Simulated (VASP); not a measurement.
# Ga2SiS (Amm2) in VASP: further runs

Runs on Ga2SiS. Level: PBE. Tasks: single point.

All numbers are computed with VASP 6.6.1; they aren't measurements. Logs are shortened: lines on timing, memory, paths and dates and some standing lists are left out, and cuts for length are marked.

## (1) The cell of the first run

Symmetry: Amm2, No. 38, orthorhombic system. The conventional cell has a = 3.487 Å, b = 3.838 Å, c = 11.476 Å, α = 90.00°, β = 90.00°, γ = 90.00°. Within 3.5 Å of Ga (site symmetry mm2) lie 4 Si at 2.62 Å and 1 S at 2.63 Å and 6 Ga at 3.38 to 3.49 Å. Within 3.5 Å of Ga (site symmetry mm2) lie 1 Si at 2.53 Å and 4 S at 2.63 Å and 6 Ga at 3.38 to 3.49 Å. Within 3.3 Å of Si (site symmetry mm2) lie 5 Ga at 2.53 to 2.62 Å and 2 S at 3.26 Å. Within 3.5 Å of S (site symmetry mm2) lie 5 Ga at 2.63 Å and 2 Si at 3.26 Å and 2 S at 3.49 Å.

The cell was generated, and may not be a known phase.

## (2) Single point, PBE

Contents of INCAR:

```
SYSTEM = Ga2SiS
ALGO = Normal ; EDIFF = 1E-6
ENCUT = 500 ; GGA = PE
GGA_COMPAT = .FALSE. ; ISIF = 2
ISMEAR = 0 ; LASPH = .TRUE.
LCHARG = .FALSE. ; LREAL = .FALSE.
LWAVE = .FALSE. ; NBANDS = 26
NELM = 120 ; PREC = Accurate
SIGMA = 0.15
```

Contents of KPOINTS:

```
k-points
0
G
  4 4 4
  0 0 0
```

Contents of POSCAR:

```
Ga2SiS
1.0
    3.4870904409      0.0000000000      0.0000000000
    0.0000000000      1.9187719513      5.7377572968
    0.0000000000     -1.9187719513      5.7377572968
Ga Si S
2 1 1
Direct
    0.0000000000      0.8467088121      0.8467088121
    0.5000000000      0.1573715542      0.1573715542
    0.5000000000      0.3779899345      0.3779899345
    0.0000000000      0.6179307092      0.6179307092
```

Potentials or basis: VASP PAW PBE potentials, release 64 (Ga_d, Si, S).

The run is started by

```sh
$ cat potpaw_PBE.64/Ga_d/POTCAR potpaw_PBE.64/Si/POTCAR potpaw_PBE.64/S/POTCAR > POTCAR
$ mpirun -np 1 vasp_std > vasp.out
```

OUTCAR:

```text
SYSTEM = Ga2SiS
   EDIFF = 1E-6
   ENCUT = 500
   GGA = PE
   ISIF = 2
   ISMEAR = 0
   LASPH = .TRUE.
   LREAL = .FALSE.
   NELM = 120
   PREC = Accurate

 ion  position               nearest neighbor table
   1  0.000  0.847  0.847-   3 2.62   3 2.62   3 2.62   3 2.62   4 2.63
   2  0.500  0.157  0.157-   3 2.53   4 2.63   4 2.63   4 2.63   4 2.63
   3  0.500  0.378  0.378-   2 2.53   1 2.62   1 2.62   1 2.62   1 2.62
   4  0.000  0.618  0.618-   1 2.63   2 2.63   2 2.63   2 2.63   2 2.63

  LATTYP: Found a base centered orthorhombic cell.
 ALAT       =     3.8375439026
 B/A-ratio  =     2.9903278985
 C/A-ratio  =     0.9086776671

  Lattice vectors:

 A1 = (   0.0000000000,   1.9187719513,  -5.7377572968)
 A2 = (   0.0000000000,   1.9187719513,   5.7377572968)
 A3 = (   3.4870904409,   0.0000000000,   0.0000000000)

Analysis of symmetry for initial positions (statically):
=====================================================================
 Subroutine PRICEL returns:
 Original cell was already a primitive cell.

 Routine SETGRP: Setting up the symmetry group for a
 base centered orthorhombic supercell.

 Subroutine GETGRP returns: Found  4 space group operations
 (whereof  4 operations were pure point group operations)
 out of a pool of  8 trial point group operations.

The static configuration has the point symmetry C_2v.

Analysis of symmetry for dynamics (positions and initial velocities):
=====================================================================
 Subroutine PRICEL returns:
 Original cell was already a primitive cell.

 Routine SETGRP: Setting up the symmetry group for a
 base centered orthorhombic supercell.

 Subroutine GETGRP returns: Found  4 space group operations
 (whereof  4 operations were pure point group operations)
 out of a pool of  8 trial point group operations.

The dynamic configuration has the point symmetry C_2v.

 Subroutine INISYM returns: Found  4 space group operations
 (whereof  4 operations are pure point group operations),
 and found     1 'primitive' translations

----------------------------------------------------------------------------------------

                                     Primitive cell

  volume of cell :      76.7819

  direct lattice vectors                    reciprocal lattice vectors
     3.487090441  0.000000000  0.000000000     0.286772029  0.000000000  0.000000000
     0.000000000  1.918771951  5.737757297     0.000000000  0.260583338  0.087142062
[... 78 lines left out ...]
   ICHARG =      2    charge: 1-file 2-atom 10-const
   ISPIN  =      1    spin polarized calculation?
   LNONCOLLINEAR =      F non collinear calculations
   LSORBIT =      F    spin-orbit coupling
   LASPH  =      T    aspherical Exc in radial PAW
   ENCUT  =  500.0 eV  36.75 Ry    6.06 a.u.   6.36 11.03 11.03*2*pi/ulx,y,z
   NELM   =    120;   NELMIN=  2; NELMDL= -5     # of ELM steps
   EDIFF  = 0.1E-05   stopping-criterion for ELM
   LREAL  =      F    real-space projection
[... 7 lines left out ...]
   TEBEG  =    0.0;   TEEND  =   0.0 temperature during run
   PSTRESS=    0.0 pullay stress
   NELECT =      36.0000    total number of electrons
   NUPDOWN=      -1.0000    fix difference up-down
   EMIN   =  10.00;   EMAX   =-10.00  energy-range for DOS
   EFERMI =   0.00;   METHOD = LEGACY
   ISMEAR =     0;   SIGMA  =   0.15  broadening in eV -4-tet -1-fermi 0-gaus
   EFERMI_NEDOS =   21; number of points for ismear=-14 and -15
   IALGO  =     38    algorithm
   IMIX   =      4    mixing-type and parameters
     AMIX     =   0.40;   BMIX     =  1.00
     AMIX_MAG =   1.60;   BMIX_MAG =  1.00
  volume/ion in A,a.u.               =      19.20       129.54
  Fermi-wavevector in a.u.,A,eV,Ry     =   1.271812  2.403375 22.007485  1.617505
  Thomas-Fermi vector in A             =   2.404724
   LORBIT       =      0    0 simple, 1 ext, 2 COOP (PROOUT), +10 PAW based schemes
   GGA     = PE    functional components
   LHFCALC =     F    Hartree Fock is set to
   AEXX    =    0.0000 exact exchange contribution
   IVDW    =     0    specifies the selected vdW correction
   LEPSILON=     F    determine dielectric tensor
   LRPA    =     F    only Hartree local field effects (RPA)
 non-spin polarized calculation
 Gauss-broadening in eV      SIGMA  =   0.15
  energy-cutoff  :      500.00
  volume of cell :       76.78
 maximum number of plane-waves:      1962
 NGX is ok and might be reduce to    28
   NGX = 13   NGY = 23   NGZ = 23

 number of electron      35.9999995 magnetization

 Free energy of the ion-electron system (eV)
  ---------------------------------------------------
  ext. energy  EPLUGINS =         0.00000000
  ---------------------------------------------------
  free energy    TOTEN  =       -14.95430124 eV

  energy without entropy =      -14.93991285  energy(sigma->0) =      -14.94710704

 E-fermi :   5.5345     XC(G=0): -10.3602

 val. band max:        5.5172558633   @ k =   0.5000   0.5000   0.5000
 cond. band min:       5.6259442859   @ k =   0.2500   0.5000   0.5000
 fundamental gap:      0.1086884226
 Fermi energy:         5.5345229857

 k-point     1 :       0.0000    0.0000    0.0000
  band No.  band energies     occupation
      1      -9.5160      2.00000
      2      -9.3657      2.00000
      3      -9.3335      2.00000
      4      -9.3164      2.00000
      5      -9.3102      2.00000
      6      -9.2056      2.00000
[... 598 lines left out ...]
     25      10.0928      0.00000
     26      10.9793      0.00000

------------------------ aborting loop because EDIFF is reached ----------------------------------------

  FORCE on cell =-STRESS in cart. coord.  units (eV):
  Direction    XX          YY          ZZ          XY          YZ          ZX
  --------------------------------------------------------------------------------------
  -------------------------------------------------------------------------------------
  Total       -0.0284633     -0.0068859      0.2932180      0.0000000      0.0000000      0.0000000
  in kB       -0.5939334     -0.1436861      6.1184658      0.0000000      0.0000000      0.0000000
  external PRESSURE =       1.7936154 kB  Pullay stress =       0.0000000 kB

 VOLUME and BASIS-vectors are now :
 -----------------------------------------------------------------------------
  energy-cutoff  :      500.00
  volume of cell :       76.78
      direct lattice vectors                 reciprocal lattice vectors
     3.487090441  0.000000000  0.000000000     0.286772029  0.000000000  0.000000000
     0.000000000  1.918771951  5.737757297     0.000000000  0.260583338  0.087142062
     0.000000000 -1.918771951  5.737757297     0.000000000 -0.260583338  0.087142062

 POSITION                                       TOTAL-FORCE (eV/Angst)
 -----------------------------------------------------------------------------------
      0.00000      0.00000      9.71642         0.000000      0.000000     -0.006922
      1.74355      0.00000      1.80592         0.000000      0.000000      0.021135
      1.74355      0.00000      4.33763         0.000000      0.000000      0.001719
      0.00000      0.00000      7.09107         0.000000      0.000000     -0.015933
 -----------------------------------------------------------------------------------
    total drift:                                0.000000     -0.000000      0.000393

  FREE ENERGIE OF THE ION-ELECTRON SYSTEM (eV)
  ---------------------------------------------------
  free  energy   TOTEN  =       -14.9543012398 eV

  energy  without entropy=      -14.9399128467  energy(sigma->0) =      -14.94710704
```

OSZICAR:

```text
N       E                     dE             d eps       ncg     rms          rms(c)
DAV:   1     0.243312390690E+03    0.24331E+03   -0.16717E+04  1120   0.203E+03
DAV:   2     0.136095339147E+02   -0.22970E+03   -0.22051E+03  1188   0.444E+02
DAV:   3    -0.143876178492E+02   -0.27997E+02   -0.27508E+02  1328   0.122E+02
DAV:   4    -0.153655125556E+02   -0.97789E+00   -0.97293E+00  1330   0.231E+01
DAV:   5    -0.153917507447E+02   -0.26238E-01   -0.26209E-01  1412   0.362E+00    0.702E+00
DAV:   6    -0.149772597657E+02    0.41449E+00   -0.72901E-01  1452   0.141E+01    0.439E+00
DAV:   7    -0.149554583363E+02    0.21801E-01   -0.27349E-01  1326   0.342E+00    0.158E+00
DAV:   8    -0.149543836385E+02    0.10747E-02   -0.38444E-02  1294   0.213E+00    0.326E-01
DAV:   9    -0.149542641708E+02    0.11947E-03   -0.35060E-03  1484   0.734E-01    0.122E-01
DAV:  10    -0.149542739287E+02   -0.97579E-05   -0.40611E-04  1548   0.178E-01    0.528E-02
DAV:  11    -0.149543015541E+02   -0.27625E-04   -0.64685E-05  1184   0.568E-02    0.151E-02
DAV:  12    -0.149543004856E+02    0.10685E-05   -0.55870E-06  1252   0.251E-02    0.479E-03
DAV:  13    -0.149543012398E+02   -0.75423E-06   -0.17275E-06   960   0.902E-03
   1 F= -.14954301E+02 E0= -.14947107E+02  d E =-.143884E-01
```

stdout:

```text
POSCAR found type information on POSCAR GaSiS
 POSCAR found :  3 types and       4 ions
 scaLAPACK will be used
 LDA part: xc-table for (Slater+PW92), standard interpolation
 POSCAR, INCAR and KPOINTS ok, starting setup
 FFT: planning ... GRIDC
 FFT: planning ... GRID_SOFT
 FFT: planning ... GRID
 WAVECAR not read
 entering main loop
```

Run time: 47 s. Hardware: 1 thread of Intel Xeon 8481C, shared host; peak memory 0.25 GiB.

Results:

```
Free energy            : -14.9543 eV
Pressure               : 0.2 GPa
Largest force          : 0.021 eV/Å
Band gap on the k mesh : zero (bands 18 and 19 overlap by 4.03 eV)
```

Forces on the atoms (eV/Å):
```
Ga   0.000  0.000 -0.007
Ga   0.000  0.000  0.021
Si   0.000  0.000  0.002
S    0.000  0.000 -0.016
```

Caveat: the k points lie up to 0.45 Å⁻¹ apart, too coarse for converged energies and pressures of a metal.

## (3) Single point, PBE

Contents of INCAR:

```
PREC = Accurate
ENCUT = 500
EDIFF = 1E-6
ISMEAR = 0
SIGMA = 0.15
LREAL = F
LASPH = T
NELM = 120
ALGO = Normal
ISIF = 2
LWAVE = F
LCHARG = F
GGA = PE
NBANDS = 26
GGA_COMPAT = F
```

Contents of KPOINTS:

```
regular mesh
0
Gamma
  4 4 4
```

Contents of POSCAR:

```
Ga2SiS
1.0
    3.4700381789      0.0000000000      0.0000000000
    0.0000000000      1.9817398316      5.5777234318
    0.0000000000     -1.9817398316      5.5777234318
Ga Si S
2 1 1
Direct
    0.0000000000      0.6674272638      0.6674272638
    0.5000000000      0.3485759128      0.3485759128
    0.0000000000      0.9035958175      0.9035958175
    0.5000000000      0.0804010058      0.0804010058
```

Potentials or basis: VASP PAW PBE potentials, release 64 (Ga_d, Si, S).

The run is started by

```sh
$ cat potpaw_PBE.64/Ga_d/POTCAR potpaw_PBE.64/Si/POTCAR potpaw_PBE.64/S/POTCAR > POTCAR
$ mpirun -np 1 vasp_std > vasp.out
```

Run time: 42 s. Hardware: 1 thread of Intel Xeon 8481C, shared host; peak memory 0.25 GiB.

It converged, with:

```yaml
Free_energy: -14.8181 eV
Pressure: -0.1 GPa
Largest_force: 0.043 eV/Å
Band_gap_on_the_k_mesh: zero (bands 18 and 19 overlap by 3.41 eV)
```

Forces on the atoms (eV/Å):
```
Ga   0.000  0.000 -0.031
Ga   0.000  0.000  0.028
Si   0.000  0.000 -0.041
S    0.000  0.000  0.043
```

Stress tensor (GPa, compression positive):
```
-0.29  0.00  0.00
 0.00  0.01  0.00
 0.00  0.00  0.01
```

Levels at points of the mesh, in eV from the Fermi level:
| k point | band 15 | band 16 | band 17 | band 18 | band 19 | band 20 | band 21 | band 22 |
| --- | --- | --- | --- | --- | --- | --- | --- | --- |
| (0.00, 0.00, 0.00) | -2.49 | -2.38 | -1.39 | -0.70 | 1.21 | 1.69 | 3.24 | 4.98 |
| (0.50, 0.00, 0.00) | -4.48 | -3.54 | -2.16 | 1.13 | 2.17 | 2.29 | 2.36 | 2.76 |
| (0.00, 0.50, 0.00) | -3.39 | -1.94 | -1.71 | 1.84 | 2.23 | 2.70 | 3.93 | 4.19 |
| (0.50, 0.50, 0.00) | -4.53 | -3.93 | -3.62 | -3.21 | -0.96 | 0.78 | 1.88 | 2.56 |
| (0.00, 0.50, 0.50) | -3.18 | -2.31 | -1.10 | -0.41 | 0.86 | 1.08 | 3.34 | 3.79 |
| (0.50, 0.50, 0.50) | -2.27 | -1.66 | -0.15 | 0.39 | 0.64 | 1.09 | 2.34 | 2.93 |

Caveat: the k points lie up to 0.45 Å⁻¹ apart, too coarse for converged energies and pressures of a metal.

The gap in the log of VASP goes by the Fermi energy; the results here count the filled bands.